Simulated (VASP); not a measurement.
# Al32H (a cell with a defect) in VASP: further runs, part 2 of 2

VASP 6.6.1. Earlier steps stand in the parts before.

## 3. Single point, PBE

Contents of INCAR:

```
PREC = Accurate
ENCUT = 520
EDIFF = 1E-7
ISMEAR = 0
SIGMA = 0.05
LREAL = Auto
LASPH = T
NELM = 60
ALGO = Normal
ISIF = 2
LWAVE = F
LCHARG = F
GGA = PE
NBANDS = 70
```

Contents of KPOINTS:

```
Automatic mesh
0
Gamma
  2 2 2
```

Contents of POSCAR:

```
Al32H
1.0
    8.1000000000      0.0000000000      0.0000000000
    0.0000000000      8.1000000000      0.0000000000
    0.0000000000      0.0000000000      8.1000000000
Al H
32 1
Direct
    0.4977675309      0.0007245679      0.0005132099
    0.7472746914      0.2480446914      0.0030780247
    0.7517417284     -0.0007365432      0.2483482716
   -0.0025251852     -0.0013612346      0.0026360494
    0.2503704938      0.2483703704      0.0003746914
    0.4978325926      0.5000323457     -0.0008243210
    0.7491251852      0.7509291358      0.0024803704
    0.2504987654      0.0007288889      0.2477181481
    0.4980972840      0.2497198765      0.2480535802
    0.7430339506      0.4998922222      0.2570013580
    0.4983825926     -0.0007366667      0.5016656790
    0.7520280247      0.2497140741      0.5019638272
    0.7523572840      0.0007220988      0.7495059259
   -0.0244666667      0.4968292593      0.0246837037
    0.2517737037      0.7515804938      0.0017955556
   -0.0029455556      0.2479941975      0.2528054321
    0.2492227160      0.5000391358      0.2478245679
    0.4990743210      0.7516402469      0.2490209877
   -0.0003700000      0.0007249383      0.5023037037
    0.2530790123      0.2480002469      0.4972200000
    0.5070876543      0.4998911111      0.4930250617
    0.7510519753      0.7516429630      0.5009997531
    0.2526443210     -0.0013587654      0.7473774074
    0.5028479012      0.2480445679      0.7469376543
    0.7522861728      0.5000319753      0.7508404938
   -0.0023634568      0.7509637037      0.2509771605
    0.0008979012      0.5000400000      0.5021945679
    0.2524903704      0.7509643210      0.4990429630
   -0.0002472840      0.2483718519      0.7496437037
    0.2745970370      0.4968339506      0.7253475309
    0.5010006173      0.7509285185      0.7475365432
   -0.0016453086      0.7515765432      0.7482243210
    0.1250128395      0.5343817284      0.8749688889
```

Potentials or basis: VASP PAW PBE potentials, release 64 (Al, H).

On the command line:

```
cat potpaw_PBE.64/Al/POTCAR potpaw_PBE.64/H/POTCAR > POTCAR
mpirun -np 1 vasp_std > vasp.out
```

OUTCAR:

```text
PREC = Accurate
   ENCUT = 520
   EDIFF = 1E-7
   ISMEAR = 0
   LREAL = Auto
   LASPH = T
   NELM = 60
   ISIF = 2
   GGA = PE

 ion  position               nearest neighbor table
   1  0.498  0.001  0.001-   8 2.83   5 2.84  15 2.84   9 2.84   2 2.85  18 2.85  23 2.85  24 2.87
                             7 2.87   3 2.87  31 2.88  13 2.90
   2  0.747  0.248  0.003-  14 2.74   3 2.83   9 2.83   1 2.85  16 2.86   4 2.86  24 2.87  13 2.87
                             6 2.87  25 2.89  10 2.90  29 2.90
   3  0.752  0.999  0.248-   4 2.81  16 2.83   2 2.83  26 2.83   7 2.83  22 2.87  18 2.87   1 2.87
                            19 2.87  12 2.89   9 2.89  11 2.90
   4  0.997  0.999  0.003-   3 2.81  26 2.84   7 2.84   8 2.85  13 2.85  16 2.86   2 2.86  15 2.87
                            32 2.87   5 2.88  29 2.88  23 2.92
   5  0.250  0.248  0.000-   8 2.84   1 2.84   9 2.84  17 2.86   6 2.86  29 2.87   4 2.88  23 2.88
                            16 2.90  24 2.90  14 3.01  30 3.01
   6  0.498  0.500  0.999-  17 2.85  15 2.85   5 2.86   9 2.86  30 2.86  18 2.87   2 2.87   7 2.88
                            31 2.88  25 2.88  10 2.88  24 2.89
   7  0.749  0.751  0.002-  14 2.76   3 2.83   4 2.84  18 2.84  26 2.85   1 2.87   6 2.88  25 2.88
                            13 2.88  31 2.88  32 2.88  10 2.90
   8  0.250  0.001  0.248-   1 2.83   5 2.84  15 2.84   9 2.84  20 2.85  18 2.85   4 2.85  16 2.87
                            28 2.87  11 2.87  26 2.88  19 2.90
   9  0.498  0.250  0.248-   2 2.83  20 2.83  10 2.84  21 2.84   5 2.84   1 2.84   8 2.84   6 2.86
[... 32 lines left out ...]
                             7 2.88   6 2.88  21 2.88   2 2.89
  26  0.998  0.751  0.251-  14 2.76   3 2.83   4 2.84  22 2.84   7 2.85  19 2.87  27 2.88  17 2.88
                             8 2.88  28 2.88  15 2.88  10 2.90
  27  0.001  0.500  0.502-  25 2.85  32 2.85  29 2.86  12 2.86  30 2.86  22 2.87  16 2.87  26 2.88
                            28 2.88  17 2.88  10 2.88  20 2.89
  28  0.252  0.751  0.499-  30 2.76  11 2.83  23 2.84  18 2.84  31 2.85   8 2.87  17 2.88  27 2.88
                            19 2.88  26 2.88  32 2.88  21 2.90
  29  1.000  0.248  0.750-  19 2.84  13 2.84  12 2.84  27 2.86  25 2.86   5 2.87  23 2.88   4 2.88
                            20 2.90   2 2.90  30 3.01  14 3.01
  30  0.275  0.497  0.725-  33 1.74  21 2.66  20 2.74  24 2.74  28 2.76  31 2.76  27 2.86   6 2.86
                            29 3.01   5 3.01  32 3.05  15 3.05
  31  0.501  0.751  0.748-  30 2.76  11 2.83  23 2.84  22 2.84  28 2.85  13 2.87  25 2.88   6 2.88
                             1 2.88   7 2.88  15 2.88  21 2.90
  32  0.998  0.752  0.748-  22 2.83  19 2.84  13 2.84  27 2.85  25 2.85  23 2.87   4 2.87  28 2.88
                             7 2.88  15 2.90  30 3.05  14 3.05
  33  0.125  0.534  0.875-  14 1.74  30 1.74

  LATTYP: Found a simple cubic cell.
 ALAT       =     8.1000000000

  Lattice vectors:

 A1 = (   8.1000000000,   0.0000000000,   0.0000000000)
 A2 = (   0.0000000000,   8.1000000000,   0.0000000000)
 A3 = (   0.0000000000,   0.0000000000,   8.1000000000)

Analysis of symmetry for initial positions (statically):
=====================================================================
 Subroutine PRICEL returns:
 Original cell was already a primitive cell.

 Routine SETGRP: Setting up the symmetry group for a
 simple cubic supercell.

 Subroutine GETGRP returns: Found  1 space group operations
 (whereof  1 operations were pure point group operations)
 out of a pool of 48 trial point group operations.

The static configuration has the point symmetry C_1 .

Analysis of symmetry for dynamics (positions and initial velocities):
=====================================================================
 Subroutine PRICEL returns:
[... 138 lines left out ...]
   total plane-waves  NPLWV = 216000
   dimension x,y,z NGX =    60 NGY =   60 NGZ =   60
   dimension x,y,z NGXF=   120 NGYF=  120 NGZF=  120
   ions per type =              32   1
   NGX,Y,Z   is equivalent  to a cutoff of  12.31, 12.31, 12.31 a.u.
   NGXF,Y,Z  is equivalent  to a cutoff of  24.63, 24.63, 24.63 a.u.
 SYSTEM =  unknown system
   PREC   = accura    normal or accurate (medium, high low for compatibility)
   ISTART =      0    job   : 0-new  1-cont  2-samecut
   ICHARG =      2    charge: 1-file 2-atom 10-const
   ISPIN  =      1    spin polarized calculation?
   LNONCOLLINEAR =      F non collinear calculations
   LSORBIT =      F    spin-orbit coupling
   LASPH  =      T    aspherical Exc in radial PAW
   ENCUT  =  520.0 eV  38.22 Ry    6.18 a.u.  15.06 15.06 15.06*2*pi/ulx,y,z
   NELM   =     60;   NELMIN=  2; NELMDL= -5     # of ELM steps
   EDIFF  = 0.1E-06   stopping-criterion for ELM
   LREAL  =      T    real-space projection
   EDIFFG = 0.1E-05   stopping-criterion for IOM
   NSW    =      0    number of steps for IOM
   IBRION =     -1    ionic relax: 0-MD 1-quasi-New 2-CG
   NFREE  =      0    steps in history (QN), initial steepest desc. (CG)
   ISIF   =      2    stress and relaxation
   ISYM   =      2    0-nonsym 1-usesym 2-fastsym
   POTIM  = 0.5000    time-step for ionic-motion
   TEBEG  =    0.0;   TEEND  =   0.0 temperature during run
   PSTRESS=    0.0 pullay stress
   NELECT =      97.0000    total number of electrons
   NUPDOWN=      -1.0000    fix difference up-down
   EMIN   =  10.00;   EMAX   =-10.00  energy-range for DOS
   EFERMI =   0.00;   METHOD = LEGACY
   ISMEAR =     0;   SIGMA  =   0.05  broadening in eV -4-tet -1-fermi 0-gaus
   EFERMI_NEDOS =   21; number of points for ismear=-14 and -15
   IALGO  =     38    algorithm
   IMIX   =      4    mixing-type and parameters
     AMIX     =   0.40;   BMIX     =  1.00
     AMIX_MAG =   1.60;   BMIX_MAG =  1.00
  volume/ion in A,a.u.               =      16.10       108.68
  Fermi-wavevector in a.u.,A,eV,Ry     =   0.928639  1.754874 11.733269  0.862371
  Thomas-Fermi vector in A             =   2.054837
   LORBIT       =      0    0 simple, 1 ext, 2 COOP (PROOUT), +10 PAW based schemes
   GGA     = PE    functional components
   LHFCALC =     F    Hartree Fock is set to
   AEXX    =    0.0000 exact exchange contribution
   IVDW    =     0    specifies the selected vdW correction
   LEPSILON=     F    determine dielectric tensor
   LRPA    =     F    only Hartree local field effects (RPA)
 non-spin polarized calculation
 Gauss-broadening in eV      SIGMA  =   0.05
  energy-cutoff  :      520.00
  volume of cell :      531.44
 maximum number of plane-waves:     14400
   NGX = 31   NGY = 31   NGZ = 31

 number of electron      96.9999998 magnetization

 Free energy of the ion-electron system (eV)
  ---------------------------------------------------
  ext. energy  EPLUGINS =         0.00000000
  ---------------------------------------------------
  free energy    TOTEN  =      -122.21786459 eV

  energy without entropy =     -122.18259787  energy(sigma->0) =     -122.20023123

 E-fermi :   7.5795     XC(G=0): -10.1922

 val. band max:        7.5743734271   @ k =   0.5000   0.0000   0.0000
 cond. band min:       7.5890962134   @ k =   0.0000   0.0000   0.5000
 fundamental gap:      0.0147227863
 Fermi energy:         7.5794564857

 k-point     1 :       0.0000    0.0000    0.0000
  band No.  band energies     occupation
      1      -3.2384      2.00000
      2      -1.3681      2.00000
      3      -1.0219      2.00000
      4      -0.9492      2.00000
      5      -0.9288      2.00000
      6      -0.9088      2.00000
[... 493 lines left out ...]
     59      11.2485      0.00000
     60      11.2782      0.00000
 [bands above 60 left out]

------------------------ aborting loop because EDIFF is reached ----------------------------------------

  FORCE on cell =-STRESS in cart. coord.  units (eV):
  Direction    XX          YY          ZZ          XY          YZ          ZX
  --------------------------------------------------------------------------------------
  -------------------------------------------------------------------------------------
  Total        3.9992287      2.9204965      3.9378867     -0.0001549      0.0008061     -2.4932332
  in kB       12.0567920      8.8046525     11.8718594     -0.0004670      0.0024303     -7.5165480
  external PRESSURE =      10.9111013 kB  Pullay stress =       0.0000000 kB

 VOLUME and BASIS-vectors are now :
 -----------------------------------------------------------------------------
  energy-cutoff  :      520.00
  volume of cell :      531.44
      direct lattice vectors                 reciprocal lattice vectors
     8.100000000  0.000000000  0.000000000     0.123456790  0.000000000  0.000000000
     0.000000000  8.100000000  0.000000000     0.000000000  0.123456790  0.000000000
     0.000000000  0.000000000  8.100000000     0.000000000  0.000000000  0.123456790

 POSITION                                       TOTAL-FORCE (eV/Angst)
 -----------------------------------------------------------------------------------
      4.03192      0.00587      0.00416        -0.004209      0.015180      0.008602
      6.05293      2.00916      0.02493        -0.000309     -0.027635      0.014562
      6.08911      8.09403      2.01162        -0.009017      0.003256      0.008953
      8.07955      8.08897      0.02135         0.012832     -0.014416     -0.013571
      2.02800      2.01180      0.00304        -0.011649     -0.012335     -0.011881
      4.03244      4.05026      8.09332        -0.012735      0.007144      0.000510
[... 25 lines left out ...]
      8.08667      6.08777      6.06062        -0.005270     -0.020913     -0.004351
      1.01260      4.32849      7.08725        -0.000072      0.379327     -0.000421
 -----------------------------------------------------------------------------------
    total drift:                                0.002130      0.002524      0.003659

  FREE ENERGIE OF THE ION-ELECTRON SYSTEM (eV)
  ---------------------------------------------------
  free  energy   TOTEN  =      -122.2178645903 eV

  energy  without entropy=     -122.1825978719  energy(sigma->0) =     -122.20023123
```

Run time: 9.8 min. Hardware: 1 thread of Intel Xeon 8481C, shared host; peak memory 0.57 GiB.

Results:

```
Free energy            : -122.2179 eV
Pressure               : 1.1 GPa
Largest force          : 0.379 eV/Å
Band gap on the k mesh : zero (an odd number of electrons rules out a gap without spin polarisation)
```

Forces in eV/Å, atoms in the order of the input:
```
Al  -0.004  0.015  0.009
Al   0.000 -0.028  0.015
Al  -0.009  0.003  0.009
Al   0.013 -0.014 -0.014
Al  -0.012 -0.012 -0.012
Al  -0.013  0.007  0.001
Al   0.014 -0.032  0.005
Al   0.009  0.015 -0.004
Al   0.005 -0.009  0.006
Al  -0.007  0.011  0.007
Al   0.009  0.003 -0.009
Al  -0.004 -0.009 -0.005
Al   0.004  0.015 -0.009
Al   0.007 -0.044 -0.007
Al   0.005 -0.021  0.005
Al  -0.016 -0.027  0.000
Al   0.001  0.007 -0.013
Al   0.019 -0.028  0.018
Al  -0.009  0.014  0.005
Al   0.015 -0.027 -0.001
Al   0.006  0.012 -0.007
Al  -0.018 -0.029 -0.019
Al  -0.013 -0.014  0.014
Al   0.001 -0.028 -0.015
Al   0.012  0.007 -0.001
Al  -0.006 -0.032 -0.015
Al  -0.001  0.007  0.013
Al   0.005 -0.032  0.015
Al   0.013 -0.013  0.012
Al  -0.008 -0.044  0.008
Al  -0.014 -0.032 -0.005
Al  -0.005 -0.021 -0.004
H    0.000  0.379  0.000
```

Stress tensor (GPa, compression positive):
```
 1.21  0.00 -0.75
 0.00  0.88  0.00
-0.75  0.00  1.19
```

Caveat: the k points lie up to 0.39 Å⁻¹ apart, too coarse for converged energies and pressures of a metal.

The gap in the log of VASP goes by the Fermi energy; the results here count the filled bands.